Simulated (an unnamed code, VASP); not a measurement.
InC2: VASP beside the unnamed code

```
In C
1.0
     5.42376    0.00000    0.00000
     0.00000    5.42376    0.00000
     0.00000    0.00000    3.84672
In C
2 4
Direct
  0.50000 0.50000 0.00000
  0.00000 0.00000 0.00000
  0.91678 0.58322 0.00000
  0.08322 0.41678 0.00000
  0.58322 0.08322 0.00000
  0.41678 0.91678 0.00000
```

Alike in both runs: functional PBE; k mesh 4 × 4 × 8; occupations gaussian, width 0.1 eV; no spin polarisation.

The unnamed code relaxed the structure, and its values are those at the end. VASP's run is a single point on that final structure, the one shown.

```csv
,VASP,unnamed code
version,VASP 6.6.1,unnamed code
potentials or method,"VASP PAW PBE potentials, release 64 (In_d, C_h)","scalar-relativistic, plane waves, PAW"
plane-wave cutoff (eV),1300,420
valence electrons in the cell,42,42
```

```csv
,VASP,unnamed code,unnamed code less VASP
gap on the k mesh at the Fermi level (eV),none,none,-
pressure (GPa),0.1,0.1,+0.02
rms of the force components (eV/Å),0.016,0.006,-0.0103
```

A gap of «none» marks a metal or a gap that the smearing closes.

Run times:

- unnamed code: 103 s of wall time on 1 thread of an Arm Neoverse V1, started by `dft run input.yaml --threads 1 --pin off --max-ram 2560MiB --backend cpu --events-out ev --progress --plain --runs-dir out`.

Each time is that of a single run on a shared host, so it is rough. The unnamed code's time covers its whole relaxation, of 23 steps. The unnamed code was a development build. These times show the scale of the cost.
